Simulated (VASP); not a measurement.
# CsBr (Pm-3m) in VASP: notebook

The runs below take CsBr through single point, relaxation of cell and atoms, with PBEsol.

Everything below comes from runs of VASP 6.6.1. Logs are shortened: lines on timing, memory, paths and dates and some standing lists are left out, and cuts for length are marked.

## (1) The cell of the first run

Symmetry: Pm-3m, No. 221, cubic system. The conventional cell has a = 3.628 Å, b = 3.628 Å, c = 3.628 Å, α = 90.00°, β = 90.00°, γ = 90.00°. Within 4.1 Å of Cs (site symmetry m-3m) lie 8 Br at 3.14 Å and 6 Cs at 3.63 Å. Br (site symmetry m-3m) has 8 Cs at 3.14 Å and 6 Br at 3.63 Å within 4.1 Å.

## (2) Single point, PBEsol

The input, INCAR:

```
PREC = Accurate
ENCUT = 500
EDIFF = 1E-6
ISMEAR = 0
SIGMA = 0.01
LREAL = F
LASPH = T
NELM = 120
ALGO = Normal
ISIF = 2
LWAVE = F
LCHARG = F
GGA = PS
NBANDS = 15
GGA_COMPAT = F
```

The input, KPOINTS:

```
Automatic mesh
0
Gamma
  6 6 6
```

The input, POSCAR:

```
CsBr
1.0
    3.6283756840      0.0000000000      0.0000000000
    0.0000000000      3.6283756840      0.0000000000
    0.0000000000      0.0000000000      3.6283756840
Cs Br
1 1
Direct
    0.0000000000      0.0000000000      0.0000000000
    0.5000000000      0.5000000000      0.5000000000
```

Potentials or basis: VASP PAW PBE potentials, release 64 (Cs_sv, Br).

Started as:

```
$ cat potpaw_PBE.64/Cs_sv/POTCAR potpaw_PBE.64/Br/POTCAR > POTCAR
$ mpirun -np 1 vasp_std > vasp.out
```

OUTCAR:

```text
PREC = Accurate
   ENCUT = 500
   EDIFF = 1E-6
   ISMEAR = 0
   LREAL = F
   LASPH = T
   NELM = 120
   ISIF = 2
   GGA = PS

 ion  position               nearest neighbor table
   1  0.000  0.000  0.000-
   2  0.500  0.500  0.500-

  LATTYP: Found a simple cubic cell.
 ALAT       =     3.6283756840

  Lattice vectors:

 A1 = (   3.6283756840,   0.0000000000,   0.0000000000)
 A2 = (   0.0000000000,   3.6283756840,   0.0000000000)
 A3 = (   0.0000000000,   0.0000000000,   3.6283756840)

Analysis of symmetry for initial positions (statically):
=====================================================================
 Subroutine PRICEL returns:
 Original cell was already a primitive cell.

 Routine SETGRP: Setting up the symmetry group for a
 simple cubic supercell.

 Subroutine GETGRP returns: Found 48 space group operations
 (whereof 48 operations were pure point group operations)
 out of a pool of 48 trial point group operations.

The static configuration has the point symmetry O_h .

Analysis of symmetry for dynamics (positions and initial velocities):
=====================================================================
 Subroutine PRICEL returns:
 Original cell was already a primitive cell.

 Routine SETGRP: Setting up the symmetry group for a
 simple cubic supercell.

 Subroutine GETGRP returns: Found 48 space group operations
 (whereof 48 operations were pure point group operations)
 out of a pool of 48 trial point group operations.

The dynamic configuration has the point symmetry O_h .

 Subroutine INISYM returns: Found 48 space group operations
 (whereof 48 operations are pure point group operations),
 and found     1 'primitive' translations

----------------------------------------------------------------------------------------

                                     Primitive cell

  volume of cell :      47.7680

  direct lattice vectors                    reciprocal lattice vectors
     3.628375684  0.000000000  0.000000000     0.275605419  0.000000000  0.000000000
     0.000000000  3.628375684  0.000000000     0.000000000  0.275605419  0.000000000
     0.000000000  0.000000000  3.628375684     0.000000000  0.000000000  0.275605419

  length of vectors
     3.628375684  3.628375684  3.628375684     0.275605419  0.275605419  0.275605419

  position of ions in fractional coordinates (direct lattice)
     0.000000000  0.000000000  0.000000000
     0.500000000  0.500000000  0.500000000
[... 81 lines left out ...]
   TEBEG  =    0.0;   TEEND  =   0.0 temperature during run
   PSTRESS=    0.0 pullay stress
   NELECT =      16.0000    total number of electrons
   NUPDOWN=      -1.0000    fix difference up-down
   EMIN   =  10.00;   EMAX   =-10.00  energy-range for DOS
   EFERMI =   0.00;   METHOD = LEGACY
   ISMEAR =     0;   SIGMA  =   0.01  broadening in eV -4-tet -1-fermi 0-gaus
   EFERMI_NEDOS =   21; number of points for ismear=-14 and -15
   IALGO  =     38    algorithm
   IMIX   =      4    mixing-type and parameters
     AMIX     =   0.40;   BMIX     =  1.00
     AMIX_MAG =   1.60;   BMIX_MAG =  1.00
  volume/ion in A,a.u.               =      23.88       161.18
  Fermi-wavevector in a.u.,A,eV,Ry     =   1.136936  2.148497 17.587201  1.292623
  Thomas-Fermi vector in A             =   2.273641
   LORBIT       =      0    0 simple, 1 ext, 2 COOP (PROOUT), +10 PAW based schemes
   GGA     = PS    functional components
   LHFCALC =     F    Hartree Fock is set to
   AEXX    =    0.0000 exact exchange contribution
   IVDW    =     0    specifies the selected vdW correction
   LEPSILON=     F    determine dielectric tensor
   LRPA    =     F    only Hartree local field effects (RPA)
 non-spin polarized calculation
 Gauss-broadening in eV      SIGMA  =   0.01
  energy-cutoff  :      500.00
  volume of cell :       47.77
 maximum number of plane-waves:      1233
 NGX is ok and might be reduce to    28
   NGX = 13   NGY = 13   NGZ = 13

 number of electron      16.0000001 magnetization

 Free energy of the ion-electron system (eV)
  ---------------------------------------------------
  ext. energy  EPLUGINS =         0.00000000
  ---------------------------------------------------
  free energy    TOTEN  =        -4.90936234 eV

  energy without entropy =       -4.90936234  energy(sigma->0) =       -4.90936234

 E-fermi :   3.7364     XC(G=0): -10.7063

 val. band max:        3.5986936186   @ k =   0.0000   0.0000   0.0000
 cond. band min:       6.6610171698   @ k =   0.0000   0.0000   0.0000
 fundamental gap:      3.0623235512
 Fermi energy:         3.7364067458

 k-point     1 :       0.0000    0.0000    0.0000
  band No.  band energies     occupation
      1     -16.8431      2.00000
      2     -10.0118      2.00000
      3      -2.9214      2.00000
      4      -2.9214      2.00000
      5      -2.9214      2.00000
      6       3.5987      2.00000
      7       3.5987      2.00000
      8       3.5987      2.00000
      9       6.6610      0.00000
     10       6.6610      0.00000
     11      10.5818      0.00000
     12      13.6268      0.00000
     13      13.6268      0.00000
     14      13.6268      0.00000
[... 329 lines left out ...]
      2      -9.7034      2.00000
      3      -4.0444      2.00000
      4      -4.0444      2.00000
      5      -4.0444      2.00000
      6       0.0018      2.00000
      7       0.0018      2.00000
      8       0.0018      2.00000
      9      14.4550      0.00000
     10      14.4550      0.00000
     11      14.4550      0.00000
     12      15.4465      0.00000
     13      15.4465      0.00000
     14      15.4465      0.00000
     15      18.3054      0.00000

------------------------ aborting loop because EDIFF is reached ----------------------------------------

  FORCE on cell =-STRESS in cart. coord.  units (eV):
  Direction    XX          YY          ZZ          XY          YZ          ZX
  --------------------------------------------------------------------------------------
  -------------------------------------------------------------------------------------
  Total        7.6627825      7.6627825      7.6627825      0.0000000      0.0000000     -0.0000000
  in kB      257.0161049    257.0161049    257.0161049      0.0000000      0.0000000     -0.0000000
  external PRESSURE =     257.0161049 kB  Pullay stress =       0.0000000 kB

 VOLUME and BASIS-vectors are now :
 -----------------------------------------------------------------------------
  energy-cutoff  :      500.00
  volume of cell :       47.77
      direct lattice vectors                 reciprocal lattice vectors
     3.628375684  0.000000000  0.000000000     0.275605419  0.000000000  0.000000000
     0.000000000  3.628375684  0.000000000     0.000000000  0.275605419  0.000000000
     0.000000000  0.000000000  3.628375684     0.000000000  0.000000000  0.275605419

 POSITION                                       TOTAL-FORCE (eV/Angst)
 -----------------------------------------------------------------------------------
      0.00000      0.00000      0.00000         0.000000      0.000000      0.000000
      1.81419      1.81419      1.81419         0.000000      0.000000      0.000000
 -----------------------------------------------------------------------------------
    total drift:                                0.000000      0.000000      0.000000

  FREE ENERGIE OF THE ION-ELECTRON SYSTEM (eV)
  ---------------------------------------------------
  free  energy   TOTEN  =        -4.9093623445 eV

  energy  without entropy=       -4.9093623445  energy(sigma->0) =       -4.90936234
```

It took 15 s on 1 thread of AMD EPYC 7R13, shared host; peak memory 0.13 GiB.

Results:

* Free energy: -4.9094 eV
* Pressure: 25.7 GPa
* Band gap on the k mesh: 3.06 eV

Levels at points of the mesh, in eV from the valence-band top:
```
           k point  band 6  band 7  band 8  band 9  band 10  band 11
(0.00, 0.00, 0.00)    0.00    0.00    0.00    3.06     3.06     6.98
(0.50, 0.00, 0.00)   -3.14   -1.31   -1.31    4.88     7.10     9.50
(0.50, 0.50, 0.00)   -0.76   -0.76   -0.69    4.70     5.11     6.71
(0.50, 0.50, 0.50)   -3.60   -3.60   -3.60   10.86    10.86    10.86
```

Caveat: the cell stands under pressure; the PAW data sets were made with another functional, which shifts forces and pressure a little; spin-orbit coupling is left out, which moves the levels of the heavy elements.

## (3) Single point, PBEsol

This run uses another cell than the first one, of 38.17 Å³/atom.

The input, INCAR:

```
SYSTEM = CsBr
PREC     = Accurate       ! precision mode
ENCUT    = 500            ! plane-wave cutoff, eV
EDIFF    = 1E-6           ! SCF threshold, eV
ISMEAR   = 0              ! smearing method
SIGMA    = 0.01           ! smearing width, eV
LREAL    = .False.        ! projectors in reciprocal space
LASPH    = .True.         ! aspherical terms in the spheres
NELM     = 120            ! most SCF steps
ALGO     = Normal         ! electronic algorithm
ISIF     = 2              ! what is computed and relaxed
LWAVE    = .False.        ! write WAVECAR
LCHARG   = .False.        ! write CHGCAR
GGA      = PS             ! functional
NBANDS   = 15             ! bands
GGA_COMPAT= .False.
```

The input, KPOINTS:

```
Automatic mesh
0
Gamma
  6 6 6
  0 0 0
```

The input, POSCAR:

```
CsBr
1.0
    4.2421675942      0.0000000000      0.0000000000
    0.0000000000      4.2421675942      0.0000000000
    0.0000000000      0.0000000000      4.2421675942
Cs Br
1 1
Direct
    0.0000000000      0.0000000000      0.0000000000
    0.5000000000      0.5000000000      0.5000000000
```

Potentials or basis: VASP PAW PBE potentials, release 64 (Cs_sv, Br).

Started as:

```
$ cat potpaw_PBE.64/Cs_sv/POTCAR potpaw_PBE.64/Br/POTCAR > POTCAR
$ mpirun -np 1 vasp_std > vasp.out
```

Wall time 19 s (1 thread of AMD EPYC 7R13, shared host); peak memory 0.15 GiB.

It converged, with:

```yaml
Free_energy: -6.3472 eV
Pressure: 0.1 GPa
Band_gap_on_the_k_mesh: 4.44 eV
```

Levels at points of the mesh, in eV from the valence-band top:
```
           k point  band 5  band 6  band 7  band 8  band 9  band 10  band 11  band 12
(0.00, 0.00, 0.00)   -6.28    0.00    0.00    0.00    4.44     4.75     4.75     9.19
(0.50, 0.00, 0.00)   -6.16   -1.44   -0.25   -0.25    5.83     7.35     7.77     8.16
(0.50, 0.50, 0.00)   -6.08   -0.60   -0.60   -0.02    5.15     5.39     7.18     7.18
(0.50, 0.50, 0.50)   -6.73   -1.30   -1.30   -1.30    8.41     8.41     8.41     9.18
```

Caveat: the PAW data sets were made with another functional, which shifts forces and pressure a little; spin-orbit coupling is left out, which moves the levels of the heavy elements.

## (4) Relaxation of cell and atoms, PBEsol

This run uses another cell than the first one, of 38.12 Å³/atom.

The input, INCAR:

```
SYSTEM = CsBr
PREC = Accurate ; ENCUT = 500
EDIFF = 1E-7 ; ISMEAR = 0
SIGMA = 0.01 ; LREAL = .FALSE.
LASPH = .TRUE. ; NELM = 120
ALGO = Normal ; ISIF = 3
LWAVE = .FALSE. ; LCHARG = .FALSE.
GGA = PS ; IBRION = 2
NSW = 80 ; EDIFFG = -0.001
GGA_COMPAT = .FALSE. ; NELMIN = 4
```

The input, KPOINTS:

```
regular mesh
0
G
  6 6 6
  0 0 0
```

The input, POSCAR:

```
CsBr
1.0
    4.2402079932      0.0000000000      0.0000000000
    0.0000000000      4.2402079932      0.0000000000
    0.0000000000      0.0000000000      4.2402079932
Cs Br
1 1
Direct
    0.0000000000      0.0000000000      0.0000000000
    0.5000000000      0.5000000000      0.5000000000
```

Started as:

```
$ cat potpaw_PBE.64/Cs_sv/POTCAR potpaw_PBE.64/Br/POTCAR > POTCAR
$ mpirun -np 1 vasp_std > vasp.out
```

Wall time 39 s (1 thread of AMD EPYC 7R13, shared host); peak memory 0.16 GiB.

Results (log left out):

* Free energy: -6.3472 eV
* Relaxed volume: 38.32 Å³/atom
* Relaxed cell: a = 4.248 Å, b = 4.248 Å, c = 4.248 Å, α = 90.00°, β = 90.00°, γ = 90.00°
* Space group after relaxing (to 0.1 Å): Pm-3m (No. 221)
* Energy gained by relaxing: 0.1 meV/atom
* Ionic steps: 4
* Pressure after relaxing: 0.0 GPa
* Band gap on the k mesh: 4.42 eV

The path:
| step | energy change (eV) | largest force (eV/Å) | pressure (GPa) | volume (Å³) |
| --- | --- | --- | --- | --- |
| 1 | 0.0000 | 0.0000 | 0.08 | 76.24 |
| 2 | -0.0001 | 0.0000 | 0.04 | 76.46 |
| 3 | -0.0001 | 0.0000 | -0.01 | 76.66 |
| 4 | -0.0001 | 0.0000 | 0.00 | 76.63 |

Final structure:
```
Cs Br
1.0
     4.24750    0.00000    0.00000
     0.00000    4.24750    0.00000
     0.00000    0.00000    4.24750
Cs Br
1 1
Direct
  0.00000 0.00000 0.00000
  0.50000 0.50000 0.50000
```

Levels at points of the mesh, in eV from the valence-band top:
| k point | band 6 | band 7 | band 8 | band 9 | band 10 | band 11 |
| --- | --- | --- | --- | --- | --- | --- |
| (0.00, 0.00, 0.00) | 0.00 | 0.00 | 0.00 | 4.42 | 4.76 | 4.76 |
| (0.50, 0.00, 0.00) | -1.43 | -0.24 | -0.24 | 5.83 | 7.33 | 7.75 |
| (0.50, 0.50, 0.00) | -0.60 | -0.60 | -0.01 | 5.15 | 5.39 | 7.18 |
| (0.50, 0.50, 0.50) | -1.29 | -1.29 | -1.29 | 8.39 | 8.39 | 8.39 |

Caveat: the PAW data sets were made with another functional, which shifts forces and pressure a little; spin-orbit coupling is left out, which moves the levels of the heavy elements. Zero-point motion and thermal expansion aren't in these numbers.

## (5) Overview

```csv
task,cell,gap on the mesh (eV),pressure (GPa)
single point,"a = 3.628 Å, 2 atoms",3.06,25.7
single point,"a = 4.242 Å, 2 atoms",4.44,0.1
relaxation of cell and atoms,"relaxed from a = 4.240 Å, 2 atoms",4.42,0.0
```

Alike in all rows: level PBEsol; potentials or basis VASP PAW PBE potentials, release 64 (Cs_sv, Br); no spin polarisation; k mesh 6 × 6 × 6; cutoff (eV) 500; smearing gaussian 0.01 eV.

Caveats: the PAW data sets were made with another functional, which shifts forces and pressure a little; spin-orbit coupling is left out, which moves the levels of the heavy elements; the cell stands under pressure (at least some runs).

Total energies depend on the potentials used, so only differences within one code and one set of settings carry meaning.
